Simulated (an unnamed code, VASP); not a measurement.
# One calculation of Si, two programs

```
Si
1.0
    -2.56108    2.56108    1.32927
     2.56108   -2.56108    1.32927
     2.56108    2.56108   -1.32927
Si
2
Direct
  0.25000 0.75000 0.50000
  0.50000 0.50000 0.00000
```

Change from the starting cell: strain +0.080 along x and y, +0.000 along z, atoms carried along.

Alike in both runs: task single point; functional r2SCAN; k mesh 20 × 20 × 20; occupations gaussian, width 0.15 eV; no spin polarisation.

```csv
,VASP,unnamed code
version,VASP 6.6.1,unnamed code
potentials or method,"VASP PAW PBE potentials, release 64 (Si)","scalar-relativistic, plane waves, PAW"
plane-wave cutoff (eV),520,500
valence electrons in the cell,8,8
```

VASP gave:

```
gap on the k mesh at the Fermi level (eV)                     : none
pressure (GPa)                                                : -11.2
traceless stress, the component that is largest in VASP (GPa) : 2.93
```

Task: Estimate the unnamed code's values.

Result: gap on the k mesh at the Fermi level (eV): none; pressure (GPa): -11.1; traceless stress, the component that is largest in VASP (GPa): 2.91.

VASP's potentials were made for PBE, not for r2SCAN. A gap of «none» marks a metal or a gap that the smearing closes.

Run times:

- unnamed code: 26 s of wall time on 1 thread of an Intel Xeon Platinum 8259CL (Skylake/Cascade Lake), started by `dft run input.yaml --threads 1 --pin off --max-ram 2560MiB --backend cpu --events-out ev --progress --plain --runs-dir out`.

Each time is that of a single run on a host shared with other jobs, which can slow it. A time includes anything else that the run computed. The unnamed code was a development build. These times show the scale of the cost.
